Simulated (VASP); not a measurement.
# CaIrN2 (R-3m) in VASP: settings compared, part 2 of 2

VASP 6.6.1. The steps go on from the part before.

### Step 5. Relaxation of cell and atoms, LDA

This run uses another cell than the first one, of 11.79 Å³/atom.

Contents of INCAR:

```
SYSTEM = CaIrN2
ALGO = Normal ; EDIFF = 1E-7
EDIFFG = -0.1 ; ENCUT = 600
GGA = CA ; GGA_COMPAT = .FALSE.
IBRION = 2 ; ISIF = 3
ISMEAR = -1 ; LASPH = .TRUE.
LCHARG = .FALSE. ; LREAL = .FALSE.
LWAVE = .FALSE. ; NELM = 120
NELMIN = 4 ; NSW = 80
PREC = Accurate ; SIGMA = 0.1
```

Contents of KPOINTS:

```
Automatic mesh
0
Gamma
  10 10 10
  0.5 0.5 0.5
```

Contents of POSCAR:

```
CaIrN2
1.0
    1.6488500000      0.9519639914      5.0094002233
   -1.6488500000      0.9519639914      5.0094002233
    0.0000000000     -1.9039279827      5.0094002233
Ca Ir N
1 1 2
Direct
    0.0000000000      0.0000000000      0.0000000000
    0.5000000000      0.5000000000      0.5000000000
    0.7691190000      0.7691190000      0.7691190000
    0.2308810000      0.2308810000      0.2308810000
```

Potentials or basis: VASP PAW LDA potentials, release 64 (Ca_sv, Ir, N).

Started as:

```sh
> cat potpaw_LDA.64/Ca_sv/POTCAR potpaw_LDA.64/Ir/POTCAR potpaw_LDA.64/N/POTCAR > POTCAR
> mpirun -np 1 vasp_std > vasp.out
```

OUTCAR:

```text
SYSTEM = CaIrN2
   EDIFF = 1E-7
   EDIFFG = -0.1
   ENCUT = 600
   GGA = CA
   IBRION = 2
   ISIF = 3
   ISMEAR = -1
   LASPH = .TRUE.
   LREAL = .FALSE.
   NELM = 120
   NELMIN = 4
   NSW = 80
   PREC = Accurate

 ion  position               nearest neighbor table
   1  0.000  0.000  0.000-   3 2.45   3 2.45   4 2.45   4 2.45   3 2.45   4 2.45   2 3.15   2 3.15
                             2 3.15   2 3.15   2 3.15   2 3.15
   2  0.500  0.500  0.500-   4 2.13   4 2.13   3 2.13   3 2.13   4 2.13   3 2.13   1 3.15   1 3.15
                             1 3.15   1 3.15   1 3.15   1 3.15
   3  0.769  0.769  0.769-   2 2.13   2 2.13   2 2.13   1 2.45   1 2.45   1 2.45
   4  0.231  0.231  0.231-   2 2.13   2 2.13   2 2.13   1 2.45   1 2.45   1 2.45

  LATTYP: Found a trigonal (rhomboedric) cell.
 ALAT       =     5.3590141221
 COS(alpha) =     0.8106686682

  Lattice vectors:

 A1 = (   1.6488500000,   0.9519639914,   5.0094002233)
 A2 = (  -1.6488500000,   0.9519639914,   5.0094002233)
 A3 = (   0.0000000000,  -1.9039279827,   5.0094002233)

Analysis of symmetry for initial positions (statically):
=====================================================================
 Subroutine PRICEL returns:
 Original cell was already a primitive cell.

 Routine SETGRP: Setting up the symmetry group for a
 trigonal (rhombohedral) supercell.

 Subroutine GETGRP returns: Found 12 space group operations
 (whereof 12 operations were pure point group operations)
 out of a pool of 12 trial point group operations.

The static configuration has the point symmetry D_3d.

Analysis of symmetry for dynamics (positions and initial velocities):
=====================================================================
 Subroutine PRICEL returns:
 Original cell was already a primitive cell.

[... 131 lines left out ...]
     AMIX_MAG =   1.60;   BMIX_MAG =  1.00
  volume/ion in A,a.u.               =      11.79        79.59
  Fermi-wavevector in a.u.,A,eV,Ry     =   1.391964  2.630430 26.362149  1.937563
  Thomas-Fermi vector in A             =   2.515752
   LORBIT       =      0    0 simple, 1 ext, 2 COOP (PROOUT), +10 PAW based schemes
   GGA     = CA    functional components
   LHFCALC =     F    Hartree Fock is set to
   AEXX    =    0.0000 exact exchange contribution
   IVDW    =     0    specifies the selected vdW correction
   LEPSILON=     F    determine dielectric tensor
   LRPA    =     F    only Hartree local field effects (RPA)
 conjugate gradient relaxation of ions
 non-spin polarized calculation
  energy-cutoff  :      600.00
  volume of cell :       47.18
 maximum number of plane-waves:      1607
 NGX is ok and might be reduce to    48

--------------------------------------- Ionic step        1  -------------------------------------------

 number of electron      29.0000000 magnetization

 Free energy of the ion-electron system (eV)
  ---------------------------------------------------
  ext. energy  EPLUGINS =         0.00000000
  ---------------------------------------------------
  free energy    TOTEN  =       -32.40747444 eV

  energy without entropy =      -32.32108525  energy(sigma->0) =      -32.36427985

------------------------ aborting loop because EDIFF is reached ----------------------------------------

  FORCE on cell =-STRESS in cart. coord.  units (eV):
  Direction    XX          YY          ZZ          XY          YZ          ZX
  --------------------------------------------------------------------------------------
  -------------------------------------------------------------------------------------
  Total       -3.8907934     -3.8907934     -3.2836332      0.0000000     -0.0000000     -0.0000000
  in kB     -132.1326376   -132.1326376   -111.5132734      0.0000000     -0.0000000     -0.0000000
  external PRESSURE =    -125.2595162 kB  Pullay stress =       0.0000000 kB
[... 177 lines left out ...]
--------------------------------------- Ionic step        6  -------------------------------------------

 number of electron      29.0000000 magnetization

 Free energy of the ion-electron system (eV)
  ---------------------------------------------------
  ext. energy  EPLUGINS =         0.00000000
  ---------------------------------------------------
  free energy    TOTEN  =       -32.51647464 eV

  energy without entropy =      -32.43483925  energy(sigma->0) =      -32.47565694

 E-fermi :   7.1950     XC(G=0): -12.7837

 val. band max:        7.1935576987   @ k =  -0.1500   0.1500   0.1500
 cond. band min:       7.2024158661   @ k =  -0.2500   0.4500   0.1500
 fundamental gap:      0.0088581674
 Fermi energy:         7.1949905649

 k-point     1 :       0.0500    0.0500    0.0500
  band No.  band energies     occupation
      1     -31.5882      2.00000
      2     -13.3563      2.00000
      3     -12.6173      2.00000
      4     -12.6173      2.00000
      5      -9.1693      2.00000
      6      -5.4291      2.00000
[... 481 lines left out ...]
      5      -7.0625      2.00000
      6      -6.7652      2.00000
[... 10 lines left out ...]
     17      10.5649      0.00000
     18      11.3778      0.00000

 [... further k-points ...]
[... 5 lines left out ...]
  --------------------------------------------------------------------------------------
  -------------------------------------------------------------------------------------
  Total        0.1023880      0.1023880     -0.0392025      0.0000000     -0.0000000     -0.0000000
  in kB        3.6889183      3.6889183     -1.4124214      0.0000000     -0.0000000     -0.0000000
  external PRESSURE =       1.9884717 kB  Pullay stress =       0.0000000 kB
[... 19 lines left out ...]
  FREE ENERGIE OF THE ION-ELECTRON SYSTEM (eV)
  ---------------------------------------------------
  free  energy   TOTEN  =       -32.5164746354 eV

  energy  without entropy=      -32.4348392477  energy(sigma->0) =      -32.47565694

 reached required accuracy - stopping structural energy minimisation
```

It took 9.5 min on 1 thread of Intel Xeon 6975P-C (Granite Rapids), shared host; peak memory 0.39 GiB.

Results:

```
Free energy                           : -32.5165 eV
Relaxed volume                        : 11.12 Å³/atom
Relaxed cell                          : a = 5.248 Å, b = 5.248 Å, c = 5.248 Å, α = 35.92°, β = 35.92°, γ = 35.92°
Space group after relaxing (to 0.1 Å) : R-3m (No. 166)
Energy gained by relaxing             : 27.3 meV/atom
Ionic steps                           : 6
Pressure after relaxing               : 0.2 GPa
Largest force after relaxing          : 0.066 eV/Å
Band gap on the k mesh                : zero (an odd number of electrons rules out a gap without spin polarisation)
```

Forces on the atoms (eV/Å):
```
Ca   0.000  0.000  0.000
Ir   0.000  0.000  0.000
N    0.000  0.000 -0.066
N    0.000  0.000  0.066
```

The path:
| step | energy change (eV) | largest force (eV/Å) | pressure (GPa) | volume (Å³) |
| --- | --- | --- | --- | --- |
| 1 | 0.0000 | 0.2329 | -12.53 | 47.18 |
| 2 | 0.1604 | 1.0639 | 25.22 | 41.16 |
| 3 | -0.1054 | 0.1939 | -0.51 | 44.72 |
| 4 | -0.1054 | 0.2037 | -0.23 | 44.67 |
| 5 | -0.1054 | 0.2136 | 0.05 | 44.62 |
| 6 | -0.1090 | 0.0664 | 0.20 | 44.47 |

Final structure:
```yaml
crystal:
  lattice:
    - [1.61799, 0.93414, 4.90366]
    - [-1.61799, 0.93414, 4.90366]
    - [0.00000, -1.86829, 4.90366]
  atoms:
    - { symbol: Ca, position: [0.00000, 0.00000, 0.00000] }
    - { symbol: Ir, position: [0.50000, 0.50000, 0.50000] }
    - { symbol: N, position: [0.76882, 0.76882, 0.76882] }
    - { symbol: N, position: [0.23118, 0.23118, 0.23118] }
```

Levels at points of the mesh, in eV from the Fermi level:
```tsv
k point	band 11	band 12	band 13	band 14	band 15	band 16	band 17	band 18
(0.05, 0.05, 0.05)	-2.58	-1.39	-1.39	-1.03	-0.23	3.07	3.07	3.98
```

Caveat: spin-orbit coupling is left out, which moves the levels of the heavy elements; an odd number of electrons without spin polarisation forces a metal; a magnetic or distorted state may lie lower; the relaxation stopped at a loose force limit of 0.1 eV/Å, so its end isn't a converged minimum.

### Step 6. Summary

```csv
task,level,potentials or basis,cell,cutoff (eV),gap on the mesh (eV),pressure (GPa),largest force (eV/Å)
single point,LDA,"VASP PAW LDA potentials, release 64 (Ca_sv, Ir, N)","a = 5.229 Å, angles 36.0°, 4 atoms, atomic positions A",600,none,2.4,0.11
single point,PBE+D4,"VASP PAW PBE potentials, release 64 (Ca_sv, Ir, N)","a = 5.299 Å, angles 35.9°, 4 atoms, atomic positions B",600,none,1.3,0.06
single point,r2SCAN+rVV10,"VASP PAW PBE potentials, release 64 (Ca_sv, Ir, N)","a = 5.320 Å, angles 35.6°, 4 atoms, atomic positions C",660,none,3.0,0.12
relaxation of cell and atoms,LDA,"VASP PAW LDA potentials, release 64 (Ca_sv, Ir, N)","relaxed from a = 5.359 Å, angles 35.8°, 4 atoms, atomic positions D",600,none,0.2,0.07
```

Alike in all rows: no spin polarisation; k mesh 10 × 10 × 10, shifted; smearing fermi-dirac 0.1 eV.

Caveats: spin-orbit coupling is left out, which moves the levels of the heavy elements; an odd number of electrons without spin polarisation forces a metal; a magnetic or distorted state may lie lower; the cell stands under pressure (at least some runs); the PAW data sets were made with another functional, which shifts forces and pressure a little (at least some runs); the relaxation stopped at a loose force limit of 0.1 eV/Å, so its end isn't a converged minimum (at least some runs).

Absolute energies hang on the potentials; compare differences alone.
